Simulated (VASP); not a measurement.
Here is a VASP 6.6.1 calculation.

Contents of INCAR:

```
SYSTEM = CuAu3
ALGO = Normal ; EDIFF = 1E-6
ENCUT = 600 ; GGA = PS
GGA_COMPAT = .False. ; ISIF = 2
ISMEAR = 0 ; LASPH = .True.
LCHARG = .False. ; LREAL = .False.
LWAVE = .False. ; NBANDS = 30
NELM = 120 ; PREC = Accurate
SIGMA = 0.05
```

The input KPOINTS:

```
k-points
0
Gamma
  12 12 12
  0 0 0
```

The input POSCAR:

```
CuAu3
1.0
    3.9800001683      0.0000000000      0.0000000000
    0.0000000000      3.9800001683      0.0000000000
    0.0000000000      0.0000000000      3.9800001683
Cu Au
1 3
Direct
    0.0000000000      0.0000000000      0.0000000000
    0.0000000000      0.5000000000      0.5000000000
    0.5000000000      0.0000000000      0.5000000000
    0.5000000000      0.5000000000      0.0000000000
```

Potentials or basis: VASP PAW PBE potentials, release 64 (Cu, Au).

Run with:

```sh
$ cat potpaw_PBE.64/Cu/POTCAR potpaw_PBE.64/Au/POTCAR > POTCAR
$ mpirun -np 1 vasp_std > vasp.out
```

(1) Predict the band gap on the k mesh.

(2) Estimate the pressure.

## Answers

(1) zero (bands 22 and 23 overlap by 2.14 eV).

(2) -0.9 GPa.

Caveat: the PAW data sets were made with another functional, which shifts forces and pressure a little; spin-orbit coupling is left out, which moves the levels of the heavy elements.

The PBEsol single point behind this (4 atoms in its input) needed 3.1 min on one MPI rank of Intel Xeon (Emerald Rapids). The host was shared with other jobs.
